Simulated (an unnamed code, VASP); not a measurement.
**Ga2SbP3: VASP beside the unnamed code**

Contents of INCAR:

```
SYSTEM = Ga2SbP3
PREC     = Accurate       ! precision mode
ENCUT    = 600            ! plane-wave cutoff, eV
EDIFF    = 1E-6           ! SCF threshold, eV
ISMEAR   = 0              ! smearing method
SIGMA    = 0.1            ! smearing width, eV
LREAL    = .FALSE.        ! projectors in reciprocal space
LASPH    = .TRUE.         ! aspherical terms in the spheres
NELM     = 100            ! most SCF steps
ALGO     = Normal         ! electronic algorithm
ISIF     = 3              ! what is computed and relaxed
LWAVE    = .FALSE.        ! write WAVECAR
LCHARG   = .FALSE.        ! write CHGCAR
GGA      = PE             ! functional
IBRION   = 2              ! ionic algorithm
NSW      = 90             ! ionic steps
EDIFFG   = -0.04          ! ionic threshold
```

File KPOINTS:

```
regular mesh
0
G
  6 6 2
  0 0 0
```

File POSCAR:

```
Ga2SbP3
1.0
    3.5231674100      0.0000000000      0.0000000000
    0.0000000000      3.5231674100      0.0000000000
    0.0000000000      0.0000000000     11.7772705100
Ga Sb P
2 1 3
Direct
    0.5000000000      0.5000000000      0.8473602500
    0.5000000000      0.5000000000      0.1526397500
    0.5000000000      0.5000000000      0.5000000000
    0.0000000000      0.0000000000      0.0000000000
    0.0000000000      0.0000000000      0.7145522800
    0.0000000000      0.0000000000      0.2854477200
```

Input for the unnamed code:

```yaml
crystal:
  lattice:
    - [3.52316741, 0.0, 0.0]
    - [0.0, 3.52316741, 0.0]
    - [0.0, 0.0, 11.77727051]
  atoms:
    - { symbol: Ga, position: [0.5, 0.5, 0.84736025] }
    - { symbol: Ga, position: [0.5, 0.5, 0.15263975] }
    - { symbol: Sb, position: [0.5, 0.5, 0.5] }
    - { symbol: P, position: [0.0, 0.0, 0.0] }
    - { symbol: P, position: [0.0, 0.0, 0.71455228] }
    - { symbol: P, position: [0.0, 0.0, 0.28544772] }
basis:
  ecutwfc: 420
kpoints:
  mp_grid: { grid: [6, 6, 2] }
hamiltonian:
  xc: pbe
scf:
  occupations: { method: gaussian, width: 0.1 }
  lower_state_search: "off"
output:
  forces: true
  stress: true
  eigenvalues: true
relax:
  adjacent_minimum: "off"
  f_tol: 0.04
  max_steps: 70
  cell: { stress_tol: 0.4 }
```

Change from the starting cell: species swapped into the MgSc3Ru2 type (P4/mmm, No. 123).

Alike in both runs: task relaxation of cell and atoms; functional PBE; k mesh 6 × 6 × 2; occupations gaussian, width 0.1 eV; no spin polarisation.

|  | VASP | unnamed code |
| --- | --- | --- |
| version | VASP 6.6.1 | unnamed code |
| potentials or method | VASP PAW PBE potentials, release 64 (Ga_d, Sb, P) | scalar-relativistic, plane waves, PAW |
| plane-wave cutoff (eV) | 600 | 420 |
| valence electrons in the cell | 46 | 56 |

|  | VASP | unnamed code | unnamed code less VASP |
| --- | --- | --- | --- |
| gap on the k mesh at the Fermi level, each at its own relaxed structure (eV) | none | none | - |
| relaxed volume (Å³/atom) | 17.96 | 17.98 | +0.016 |
| relaxed length of the cell vector where the two differ most in proportion (Å) | 3.400 | 3.401 | +0.0011 |

A gap of «none» marks a metal or a gap that the smearing closes. VASP's potentials hold 46 valence electrons a cell and the unnamed code's 56, so a difference there can come from the potentials and not from the codes.

Spin-orbit coupling is off throughout. Noted on VASP's run: the volume moved by over 15 %.

Run times:

- unnamed code: 109 s of wall time on 1 thread of an Intel Xeon Platinum 8375C (Ice Lake), started by `dft run input.yaml --threads 1 --pin off --max-ram 2560MiB --backend cpu --events-out ev --progress --plain --runs-dir out`.

Each time is that of a single run on a host shared with other jobs, which can slow it. The unnamed code's time covers its whole relaxation, of 10 steps. The unnamed code was a development build. These times show the scale of the cost.
